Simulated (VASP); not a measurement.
Tc12Au, 13 atoms in the cell. The cell holds a slab with vacuum, 13 atoms: a = 5.480 Å, b = 5.480 Å, c = 15.395 Å, α = 90.00°, β = 90.00°, γ = 60.00°. 

| Property | Result |
| --- | --- |
| Program | VASP 6.6.1 |
| Task | single point |
| Functional | PBE |
| Dispersion | D3(BJ) |
| Potentials or basis | VASP PAW PBE potentials, release 64 (Tc_pv, Au) |
| Cutoff | 520 eV |
| k mesh | 4 × 4 × 1 |
| Occupations | fermi-dirac, width 0.05 eV |
| Spin | no spin polarisation |
| Dipole correction | no |
| Further INCAR settings | ALGO = Normal; EDIFF = 1e-06; NBANDS = 96 |

Potentials or basis: VASP PAW PBE potentials, release 64 (Tc_pv, Au).

The run is started by

```bash
$ cat potpaw_PBE.64/Tc_pv/POTCAR potpaw_PBE.64/Au/POTCAR > POTCAR
$ mpirun -np 1 vasp_std > vasp.out
```

Hardware: 1 thread of Intel Xeon 8481C, on a shared host.

Estimate the wall time of this run.

It took 30 min on 1 thread of Intel Xeon 8481C, with other jobs on the host, peak memory 0.61 GiB. Counts: scf iterations 28, k points 10.
